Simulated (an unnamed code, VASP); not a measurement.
**One calculation of Rh, two programs**

The input POSCAR:

```
Rh
1.0
   -1.5218153477      1.5218153477      1.5218153477
    1.5218153477     -1.5218153477      1.5218153477
    1.5218153477      1.5218153477     -1.5218153477
Rh
1
Direct
    0.0000000000      0.0000000000      0.0000000000
```

File INCAR.step1:

```
ALGO = Normal
EDIFF = 1E-5
ENCUT = 680
GGA = PE
GGA_COMPAT = False
ISMEAR = 0
LASPH = True
LCHARG = False
LREAL = False
LWAVE = True
NBANDS = 14
NELM = 120
PREC = Accurate
SIGMA = 0.05
```

Contents of INCAR.step2:

```
ALGO = Normal
EDIFF = 1E-6
ENCUT = 680
GGA_COMPAT = False
ISIF = 2
ISMEAR = 0
ISTART = 1
LASPH = True
LCHARG = False
LMIXTAU = True
LREAL = False
LWAVE = False
METAGGA = R2SCAN
NBANDS = 14
NELM = 120
PREC = Accurate
SIGMA = 0.05
```

File KPOINTS:

```
k-points
0
Gamma
  20 20 20
```

Input for the unnamed code:

```yaml
crystal:
  lattice:
    - [-1.5218153477, 1.5218153477, 1.5218153477]
    - [1.5218153477, -1.5218153477, 1.5218153477]
    - [1.5218153477, 1.5218153477, -1.5218153477]
  atoms:
    - { symbol: Rh, position: [0.0, 0.0, 0.0] }
basis:
  ecutwfc: 600
  ecutrho_ratio: 5
kpoints:
  mp_grid: { grid: [20, 20, 20] }
hamiltonian:
  xc: r2scan
scf:
  occupations: { method: gaussian, width: 0.05 }
output:
  forces: true
  stress: true
  eigenvalues: true
```

Alike in both runs: task single point; functional r2SCAN; k mesh 20 × 20 × 20; occupations gaussian, width 0.05 eV; no spin polarisation.

```csv
,VASP,unnamed code
version,VASP 6.6.1,unnamed code
potentials or method,"VASP PAW PBE potentials, release 64 (Rh_sv_GW)","scalar-relativistic, plane waves, PAW"
plane-wave cutoff (eV),680,600
valence electrons in the cell,17,17
```

VASP gave:

```
pressure (GPa) : 0.1
```

Question: What did the unnamed code give for the same quantities?

Answer: Pressure (GPa): 0.0.

VASP's potentials were made for PBE, not for r2SCAN.
